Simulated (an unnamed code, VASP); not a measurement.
## WS2: VASP beside the unnamed code

The input POSCAR:

```
WS2
1.0
    3.2121141405      0.0000000000      0.0000000000
   -1.6060570703      2.7542301441      0.0000000000
    0.0000000000      0.0000000000     30.8325707176
W S
1 2
Direct
    0.3330028690      0.6660057380      0.2918991116
    0.6668318988      0.3336637977      0.3423004083
    0.6668318988      0.3336637977      0.2414978149
```

INCAR.step1

```
  PREC = Accurate
  ENCUT = 520
  ISMEAR = 0
  SIGMA = 0.01
  LREAL = F
  LASPH = T
  NELM = 100
  LDIPOL = T
  IDIPOL = 3
  DIPOL = 0.5 0.5 0.292
  NBANDS = 20
  GGA = PE
  ALGO = Normal
  EDIFF = 1E-4
  LWAVE = T
  LCHARG = F
```

The input INCAR.step2:

```
  PREC = Accurate
  ENCUT = 520
  EDIFF = 1E-6
  ISMEAR = 0
  SIGMA = 0.01
  LREAL = F
  LASPH = T
  NELM = 100
  ALGO = Normal
  ISIF = 2
  LWAVE = F
  LCHARG = F
  LDIPOL = T
  IDIPOL = 3
  DIPOL = 0.5 0.5 0.292
  METAGGA = R2SCAN
  LMIXTAU = T
  NBANDS = 20
  ISTART = 1
```

KPOINTS

```
regular mesh
0
Gamma
  12 12 1
```

Input for the unnamed code:

```yaml
crystal:
  lattice:
    - [3.2121141405, 0.0, 0.0]
    - [-1.6060570703, 2.7542301441, 0.0]
    - [0.0, 0.0, 30.8325707176]
  atoms:
    - { symbol: W, position: [0.333002869, 0.666005738, 0.2918991116] }
    - { symbol: S, position: [0.6668318988, 0.3336637977, 0.3423004083] }
    - { symbol: S, position: [0.6668318988, 0.3336637977, 0.2414978149] }
  periodic: [true, true, false]
kpoints:
  mp_grid: { grid: [12, 12, 1] }
  band_path:
    path:
      - [0.0, 0.0, 0.0]
      - [0.5, 0.0, 0.0]
      - [0.3333333333, 0.3333333333, 0.0]
      - [0.335938, 0.330729, 0.0]
    npoints: 1
hamiltonian:
  xc: r2scan
scf:
  occupations: { method: fixed }
  n_extra_bands: 4
output:
  forces: true
  stress: true
  eigenvalues: true
  write_density: true
  write_potential: true
  elf: true
  volumetric_format: npy
```

Change from the starting cell: uniaxial_x strain +1.0%.

Alike in both runs: task single point; functional r2SCAN; k mesh 12 × 12 × 1; no spin polarisation.

|  | VASP | unnamed code |
| --- | --- | --- |
| version | VASP 6.6.1 | unnamed code |
| potentials or method | VASP PAW PBE potentials, release 64 (W_sv, S) | plane waves, PAW |
| plane-wave cutoff (eV) | 520 | 500 |
| occupations | gaussian, width 0.01 eV | fixed |
| valence electrons in the cell | 26 | 26 |

|  | VASP | unnamed code | unnamed code less VASP |
| --- | --- | --- | --- |
| gap on the k mesh at the Fermi level (eV) | 1.78 | 1.77 | -0.015 |
| rms of the force components (eV/Å) | 0.010 | 0.002 | -0.0084 |

VASP's potentials were made for PBE, not for r2SCAN. Atom by atom the forces differ by 0.009 eV/Å (rms over components). The unnamed code's warnings: xc potential rough in thin density.

Neither program's run includes spin-orbit coupling.

How long it took:

|  | VASP | unnamed code |
| --- | --- | --- |
| wall time | not given | 23 s |
| run on | 1 core | 2 threads |
| processor | Intel Xeon 6975P-C (Granite Rapids) | AMD EPYC 7R13 (Zen 3) |
| launch command | `mpirun -np 1 vasp_std > vasp.out` | `dft run input.yaml --threads 2 --pin off --max-ram 20275MiB --backend cpu --events-out ev --progress --plain --runs-dir out` |

Each run was timed once on a shared host, so it is rough. A run may also have computed things that aren't shown. The unnamed code was a development build.
